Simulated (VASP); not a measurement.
# Hg (P6/mmm) in VASP: a series of runs

Hg is run at these levels: RPBE; tasks: relaxation of cell and atoms, single point.

All numbers are computed with VASP 6.6.1; they aren't measurements. Logs are shortened: lines on timing, memory, paths and dates and some standing lists are left out, and cuts for length are marked.

### 1 The cell of the first run

Symmetry: P6/mmm, No. 191, hexagonal system. Conventional cell: a = 5.071 Å, b = 5.071 Å, c = 3.108 Å, α = 90.00°, β = 90.00°, γ = 120.00°. Within 4.1 Å of Hg (site symmetry 6/mmm) lie 14 Hg at 3.11 to 3.31 Å. Within 3.9 Å of Hg (site symmetry -6m2) lie 11 Hg at 2.93 to 3.31 Å.

### 2 Relaxation of cell and atoms, RPBE

INCAR reads:

```
SYSTEM = Hg
PREC = Accurate
ENCUT = 600
EDIFF = 1E-6
ISMEAR = -1
SIGMA = 0.1
LREAL = .FALSE.
LASPH = .TRUE.
NELM = 80
ALGO = Normal
ISIF = 3
LWAVE = .FALSE.
LCHARG = .FALSE.
GGA = RP
IBRION = 2
NSW = 80
EDIFFG = -0.01
```

KPOINTS reads:

```
regular mesh
0
G
  7 7 10
  0 0 0
```

POSCAR reads:

```
Hg
1.0
    5.0707881349      0.0000000000      0.0000000000
   -2.5353940674      4.3914313420      0.0000000000
    0.0000000000      0.0000000000      3.1083931267
Hg
3
Direct
    0.0000000000      0.0000000000      0.0000000000
    0.3333333333      0.6666666667      0.5000000000
    0.6666666667      0.3333333333      0.5000000000
```

Potentials or basis: VASP PAW PBE potentials, release 64 (Hg).

Run with:

```bash
$ cat potpaw_PBE.64/Hg/POTCAR > POTCAR
$ mpirun -np 1 vasp_std > vasp.out
```

OUTCAR:

```text
SYSTEM = Hg
   PREC = Accurate
   ENCUT = 600
   EDIFF = 1E-6
   ISMEAR = -1
   LREAL = .FALSE.
   LASPH = .TRUE.
   NELM = 80
   ISIF = 3
   GGA = RP
   IBRION = 2
   NSW = 80
   EDIFFG = -0.01

 ion  position               nearest neighbor table
   1  0.000  0.000  0.000-   2 3.31   3 3.31   2 3.31   3 3.31   2 3.31   2 3.31   3 3.31   3 3.31
                             3 3.31   3 3.31   2 3.31   2 3.31
   2  0.333  0.667  0.500-   3 2.93   3 2.93   3 2.93   1 3.31   1 3.31   1 3.31   1 3.31   1 3.31
                             1 3.31
   3  0.667  0.333  0.500-   2 2.93   2 2.93   2 2.93   1 3.31   1 3.31   1 3.31   1 3.31   1 3.31
                             1 3.31

  LATTYP: Found a hexagonal cell.
 ALAT       =     5.0707881349
 C/A-ratio  =     0.6130000000

  Lattice vectors:

 A1 = (   5.0707881349,   0.0000000000,   0.0000000000)
 A2 = (  -2.5353940674,   4.3914313420,   0.0000000000)
 A3 = (   0.0000000000,   0.0000000000,   3.1083931267)

Analysis of symmetry for initial positions (statically):
=====================================================================
 Subroutine PRICEL returns:
 Original cell was already a primitive cell.

 Routine SETGRP: Setting up the symmetry group for a
 hexagonal supercell.

 Subroutine GETGRP returns: Found 24 space group operations
 (whereof 24 operations were pure point group operations)
 out of a pool of 24 trial point group operations.

The static configuration has the point symmetry D_6h.

Analysis of symmetry for dynamics (positions and initial velocities):
=====================================================================
 Subroutine PRICEL returns:
 Original cell was already a primitive cell.

 Routine SETGRP: Setting up the symmetry group for a
 hexagonal supercell.

 Subroutine GETGRP returns: Found 24 space group operations
 (whereof 24 operations were pure point group operations)
 out of a pool of 24 trial point group operations.

The dynamic configuration has the point symmetry D_6h.

 Subroutine INISYM returns: Found 24 space group operations
 (whereof 24 operations are pure point group operations),
 and found     1 'primitive' translations

----------------------------------------------------------------------------------------

                                     Primitive cell

  volume of cell :      69.2178

  direct lattice vectors                    reciprocal lattice vectors
     5.070788135  0.000000000  0.000000000     0.197208003  0.113858093  0.000000000
    -2.535394067  4.391431342  0.000000000     0.000000000  0.227716187  0.000000000
     0.000000000  0.000000000  3.108393127     0.000000000  0.000000000  0.321709629

  length of vectors
     5.070788135  5.070788135  3.108393127     0.227716187  0.227716187  0.321709629

  position of ions in fractional coordinates (direct lattice)
     0.000000000  0.000000000  0.000000000
     0.333333333  0.666666667  0.500000000
     0.666666667  0.333333333  0.500000000

  ion indices of the primitive-cell ions
   primitive index   ion index
                 1           1
                 2           2
                 3           3

----------------------------------------------------------------------------------------

 KPOINTS: regular mesh

Automatic generation of k-mesh.
 Grid dimensions read from file:
 generate k-points for:    7    7   10

 Generating k-lattice:

  Cartesian coordinates                     Fractional coordinates (reciprocal lattice)
     0.028172572  0.016265442  0.000000000     0.142857143  0.000000000  0.000000000
     0.000000000  0.032530884  0.000000000     0.000000000  0.142857143  0.000000000
     0.000000000  0.000000000  0.032170963     0.000000000  0.000000000  0.100000000

  Length of vectors
     0.032530884  0.032530884  0.032170963

  Shift w.r.t. Gamma in fractional coordinates (k-lattice)
     0.000000000  0.000000000  0.000000000

 Subroutine IBZKPT returns following result:
 ===========================================

 Found     48 irreducible k-points:

 Following reciprocal coordinates:
            Coordinates               Weight
  0.000000  0.000000  0.000000      1.000000
  0.142857  0.000000  0.000000      6.000000
  0.285714  0.000000  0.000000      6.000000
  0.428571 -0.000000  0.000000      6.000000
  0.142857  0.142857  0.000000      6.000000
  0.285714  0.142857  0.000000     12.000000
[... 16 lines left out ...]
  0.428571  0.142857  0.200000     12.000000
  0.285714  0.285714  0.200000     12.000000
 [... further k-points ...]
   k-points           NKPTS =     48   k-points in BZ     NKDIM =     48   number of bands    NBANDS=     22
   number of dos      NEDOS =    301   number of ions     NIONS =      3
   total plane-waves  NPLWV =  49392
   dimension x,y,z NGX =    42 NGY =   42 NGZ =   28
   dimension x,y,z NGXF=    84 NGYF=   84 NGZF=   56
   ions per type =               3
   NGX,Y,Z   is equivalent  to a cutoff of  13.77, 13.77, 14.98 a.u.
   NGXF,Y,Z  is equivalent  to a cutoff of  27.54, 27.54, 29.95 a.u.
 SYSTEM =  Hg
   PREC   = accura    normal or accurate (medium, high low for compatibility)
   ISTART =      0    job   : 0-new  1-cont  2-samecut
   ICHARG =      2    charge: 1-file 2-atom 10-const
   ISPIN  =      1    spin polarized calculation?
   LNONCOLLINEAR =      F non collinear calculations
   LSORBIT =      F    spin-orbit coupling
   LASPH  =      T    aspherical Exc in radial PAW
   ENCUT  =  600.0 eV  44.10 Ry    6.64 a.u.  10.13 10.13  6.21*2*pi/ulx,y,z
   NELM   =     80;   NELMIN=  2; NELMDL= -5     # of ELM steps
   EDIFF  = 0.1E-05   stopping-criterion for ELM
   LREAL  =      F    real-space projection
   EDIFFG = -.1E-01   stopping-criterion for IOM
   NSW    =     80    number of steps for IOM
   IBRION =      2    ionic relax: 0-MD 1-quasi-New 2-CG
   NFREE  =      1    steps in history (QN), initial steepest desc. (CG)
   ISIF   =      3    stress and relaxation
   ISYM   =      2    0-nonsym 1-usesym 2-fastsym
   POTIM  = 0.5000    time-step for ionic-motion
   TEBEG  =    0.0;   TEEND  =   0.0 temperature during run
   PSTRESS=    0.0 pullay stress
   NELECT =      36.0000    total number of electrons
   NUPDOWN=      -1.0000    fix difference up-down
   EMIN   =  10.00;   EMAX   =-10.00  energy-range for DOS
   EFERMI =   0.00;   METHOD = LEGACY
   ISMEAR =    -1;   SIGMA  =   0.10  broadening in eV -4-tet -1-fermi 0-gaus
   EFERMI_NEDOS =   21; number of points for ismear=-14 and -15
   IALGO  =     38    algorithm
   IMIX   =      4    mixing-type and parameters
     AMIX     =   0.40;   BMIX     =  1.00
     AMIX_MAG =   1.60;   BMIX_MAG =  1.00
  volume/ion in A,a.u.               =      23.07       155.70
  Fermi-wavevector in a.u.,A,eV,Ry     =   1.316547  2.487914 23.582938  1.733297
  Thomas-Fermi vector in A             =   2.446652
   LORBIT       =      0    0 simple, 1 ext, 2 COOP (PROOUT), +10 PAW based schemes
   GGA     = RP    functional components
   LHFCALC =     F    Hartree Fock is set to
   AEXX    =    0.0000 exact exchange contribution
   IVDW    =     0    specifies the selected vdW correction
   LEPSILON=     F    determine dielectric tensor
   LRPA    =     F    only Hartree local field effects (RPA)
 conjugate gradient relaxation of ions
 non-spin polarized calculation
  energy-cutoff  :      600.00
  volume of cell :       69.22
 maximum number of plane-waves:      2334
 NGX is ok and might be reduce to    42

--------------------------------------- Ionic step        1  -------------------------------------------

 number of electron      36.0000004 magnetization

 Free energy of the ion-electron system (eV)
  ---------------------------------------------------
  ext. energy  EPLUGINS =         0.00000000
  ---------------------------------------------------
  free energy    TOTEN  =         1.19534603 eV

  energy without entropy =        1.21705235  energy(sigma->0) =        1.20619919

 E-fermi :   2.9861     XC(G=0): -10.8543

 val. band max:        2.9516519002   @ k =   0.0000   0.0000   0.1000
 cond. band min:       3.0799091099   @ k =   0.1429   0.1429   0.4000
 fundamental gap:      0.1282572097
 Fermi energy:         2.9860624672

 k-point     1 :       0.0000    0.0000    0.0000
  band No.  band energies     occupation
      1      -6.1676      2.00000
      2      -5.0444      2.00000
      3      -4.3776      2.00000
      4      -4.1578      2.00000
      5      -4.1578      2.00000
      6      -4.1496      2.00000
[... 1305 lines left out ...]
     21       4.2806      0.00000
     22       5.3060      0.00000

 [... further k-points ...]

[... ionic steps 4 to 14 ...]

--------------------------------------- Ionic step       15  -------------------------------------------

 number of electron      36.0000014 magnetization

------------------------ aborting loop because EDIFF is reached ----------------------------------------

  FORCE on cell =-STRESS in cart. coord.  units (eV):
  Direction    XX          YY          ZZ          XY          YZ          ZX
  --------------------------------------------------------------------------------------
  -------------------------------------------------------------------------------------
  Total        0.0890251      0.0890251      0.0816453      0.0000000      0.0000000      0.0000000
  in kB        0.5552501      0.5552501      0.5092223      0.0000000      0.0000000      0.0000000
  external PRESSURE =       0.5399075 kB  Pullay stress =       0.0000000 kB
[... 59 lines left out ...]
  energy  without entropy=        0.0949168149  energy(sigma->0) =        0.09491681

--------------------------------------- Ionic step       17  -------------------------------------------

 number of electron      35.9999993 magnetization

 Free energy of the ion-electron system (eV)
  ---------------------------------------------------
  ext. energy  EPLUGINS =         0.00000000
  ---------------------------------------------------
  free energy    TOTEN  =         0.09483335 eV

  energy without entropy =        0.09483335  energy(sigma->0) =        0.09483335

 E-fermi :  -2.3911     XC(G=0):  -4.8682

 val. band max:       -4.2519987506   @ k =   0.0000   0.0000   0.5000
 cond. band min:      -0.4999691976   @ k =   0.4286  -0.0000   0.0000
 fundamental gap:      3.7520295530
 Fermi energy:        -2.3910647884

 k-point     1 :       0.0000    0.0000    0.0000
  band No.  band energies     occupation
      1      -8.0049      2.00000
      2      -7.9816      2.00000
      3      -7.9718      2.00000
      4      -7.9718      2.00000
      5      -7.9651      2.00000
      6      -7.9568      2.00000
[... 621 lines left out ...]
  FREE ENERGIE OF THE ION-ELECTRON SYSTEM (eV)
  ---------------------------------------------------
  free  energy   TOTEN  =         0.0948333492 eV

  energy  without entropy=        0.0948333541  energy(sigma->0) =        0.09483335

 reached required accuracy - stopping structural energy minimisation
```

Wall time 12 min (1 thread of Oxide Virtual Turin-like, shared host); peak memory 0.23 GiB.

Results:

| Item | Value |
| --- | --- |
| Free energy | 0.0948 eV |
| Relaxed volume | 87.07 Å³/atom |
| Relaxed cell | a = 7.883 Å, b = 7.883 Å, c = 4.853 Å, α = 90.00°, β = 90.00°, γ = 120.00° |
| Space group after relaxing (to 0.1 Å) | P6/mmm (No. 191) |
| Energy gained by relaxing | 366.8 meV/atom |
| Ionic steps | 17 |
| Pressure after relaxing | 0.0 GPa |
| Band gap on the k mesh | 3.75 eV (least direct gap 4.08 eV) |

Step by step:
```csv
step,energy change (eV),largest force (eV/Å),pressure (GPa),volume (Å³)
1,0.0000,0.0000,10.48,69.22
2,-0.5867,0.0000,2.84,85.46
3,-0.7086,0.0000,1.71,94.47
4,-0.8737,0.0000,1.11,114.33
5,-1.0441,0.0000,0.16,162.00
6,-1.0526,0.0000,0.06,175.61
7,-1.0556,0.0000,0.04,185.97
8,-1.0633,0.0000,0.09,207.89
9,-1.0933,0.0000,-0.03,256.76
10,-1.0871,0.0000,0.12,238.85
11,-1.0933,0.0000,0.04,251.35
12,-1.0941,0.0000,0.04,251.63
13,-1.0961,0.0000,0.06,252.44
14,-1.0984,0.0000,0.08,253.87
15,-1.0997,0.0000,0.05,256.88
16,-1.1004,0.0000,0.02,259.79
17,-1.1005,0.0000,0.01,261.20
```

Final structure:
```
Hg
1.0
     7.88309    0.00000    0.00000
    -3.94155    6.82696    0.00000
     0.00000    0.00000    4.85348
Hg
3
Direct
  0.00000 0.00000 0.00000
  0.33333 0.66667 0.50000
  0.66667 0.33333 0.50000
```

Caveat: the volume moved by over 15 % at a fixed basis, so the end points are rough; the PAW data sets were made with another functional, which shifts forces and pressure a little; spin-orbit coupling is left out, which moves the levels of the heavy elements. A k mesh can miss the band edges.

### 3 Single point, RPBE

This run uses another cell than the first one, of 105.08 Å³/atom.

INCAR reads:

```
SYSTEM = Hg
  PREC = Accurate
  ENCUT = 520
  EDIFF = 1E-7
  ISMEAR = -1
  SIGMA = 0.1
  LREAL = .False.
  LASPH = .True.
  NELM = 80
  ALGO = Normal
  ISIF = 2
  LWAVE = .False.
  LCHARG = .True.
  GGA = RP
  LELF = .True.
  LVHAR = .True.
  NBANDS = 25
```

KPOINTS reads:

```
Automatic mesh
0
Gamma
  6 6 8
  0 0 0
```

POSCAR reads:

```
Hg
1.0
    8.4072025042      0.0000000000      0.0000000000
   -4.2036012521      7.2808509434      0.0000000000
    0.0000000000      0.0000000000      5.1499543005
Hg
3
Direct
    1.0000000000      1.0000000000      0.0000000000
    0.3333333333      0.6666666667      0.5000000000
    0.6666666667      0.3333333333      0.5000000000
```

Potentials or basis: VASP PAW PBE potentials, release 64 (Hg).

Run with:

```bash
$ cat potpaw_PBE.64/Hg/POTCAR > POTCAR
$ mpirun -np 1 vasp_std > vasp.out
```

OUTCAR:

```text
SYSTEM = Hg
   PREC = Accurate
   ENCUT = 520
   EDIFF = 1E-7
   ISMEAR = -1
   LREAL = .False.
   LASPH = .True.
   NELM = 80
   ISIF = 2
   GGA = RP

 ion  position               nearest neighbor table
   1  0.000  0.000  0.000-
   2  0.333  0.667  0.500-
   3  0.667  0.333  0.500-

  LATTYP: Found a hexagonal cell.
 ALAT       =     8.4072025042
 C/A-ratio  =     0.6125645597

  Lattice vectors:

[... 860 lines left out ...]

------------------------ aborting loop because EDIFF is reached ----------------------------------------

  FORCE on cell =-STRESS in cart. coord.  units (eV):
  Direction    XX          YY          ZZ          XY          YZ          ZX
  --------------------------------------------------------------------------------------
  -------------------------------------------------------------------------------------
  Total       -0.0237702     -0.0237702     -0.0446492      0.0000000     -0.0000000      0.0000000
  in kB       -0.1208108     -0.1208108     -0.2269275      0.0000000     -0.0000000      0.0000000
  external PRESSURE =      -0.1561831 kB  Pullay stress =       0.0000000 kB

 VOLUME and BASIS-vectors are now :
 -----------------------------------------------------------------------------
  energy-cutoff  :      520.00
  volume of cell :      315.24
      direct lattice vectors                 reciprocal lattice vectors
     8.407202504  0.000000000  0.000000000     0.118945630  0.068673292  0.000000000
    -4.203601252  7.280850943  0.000000000     0.000000000  0.137346583  0.000000000
     0.000000000  0.000000000  5.149954301     0.000000000  0.000000000  0.194176480

 POSITION                                       TOTAL-FORCE (eV/Angst)
 -----------------------------------------------------------------------------------
      0.00000      0.00000      0.00000         0.000000      0.000000      0.000000
     -0.00000      4.85390      2.57498        -0.000000     -0.000000      0.000000
      4.20360      2.42695      2.57498         0.000000      0.000000     -0.000000
 -----------------------------------------------------------------------------------
    total drift:                                0.000000     -0.000000      0.000000

  FREE ENERGIE OF THE ION-ELECTRON SYSTEM (eV)
  ---------------------------------------------------
  free  energy   TOTEN  =        -0.1043933293 eV

  energy  without entropy=       -0.1043933274  energy(sigma->0) =       -0.10439333
```

Run time: 2.6 min. Hardware: 1 thread of Oxide Virtual Turin-like, shared host; peak memory 0.5 GiB.

What came out:

* Free energy: -0.1044 eV
* Pressure: 0.0 GPa
* Band gap on the k mesh: 4.06 eV (least direct gap 4.31 eV)

Caveat: the nearest neighbours stand farther apart than a usual bond; the PAW data sets were made with another functional, which shifts forces and pressure a little; spin-orbit coupling is left out, which moves the levels of the heavy elements. A k mesh can miss the band edges.

[end of part 1 of 2]
